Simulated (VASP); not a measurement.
Input of a VASP 6.6.1 run:

File INCAR:

```
SYSTEM = GaSb
ALGO = Normal ; EDIFF = 1E-6
ENCUT = 520 ; GGA = PE
ISIF = 2 ; ISMEAR = 0
LASPH = .True. ; LCHARG = .False.
LREAL = .False. ; LWAVE = .False.
NBANDS = 16 ; NELM = 100
PREC = Accurate ; SIGMA = 0.15
```

Contents of KPOINTS:

```
k-points
0
Gamma
  16 16 16
  0 0 0
```

POSCAR

```
GaSb
1.0
   -2.9042500000      2.9042500000      1.5021000000
    2.9042500000     -2.9042500000      1.5021000000
    2.9042500000      2.9042500000     -1.5021000000
Ga Sb
1 1
Direct
    0.2500000000      0.7500000000      0.5000000000
    0.0000000000      0.0000000000      0.0000000000
```

Potentials or basis: VASP PAW PBE potentials, release 64 (Ga_d, Sb).

Run with:

```console
$ cat potpaw_PBE.64/Ga_d/POTCAR potpaw_PBE.64/Sb/POTCAR > POTCAR
$ mpirun -np 1 vasp_std > vasp.out
```

**Question.** Predict the band gap on the k mesh.

**Answer.** Zero (bands 9 and 10 overlap by 3.77 eV).

**Question.** Predict the pressure.

**Answer.** -1.8 GPa.

Stress tensor (GPa, compression positive):
```
-3.61  0.00  0.00
 0.00 -3.61  0.00
 0.00  0.00  1.73
```

Caveat: the stress differs along the axes, from -4 to 2 GPa; spin-orbit coupling is left out, which moves the levels of the heavy elements.

The PBE single point behind this (2 atoms in its input) needed 3.5 min of wall time on one MPI rank of Intel Xeon Platinum 8488C (Sapphire Rapids). The host was shared with other jobs, which can slow a run.
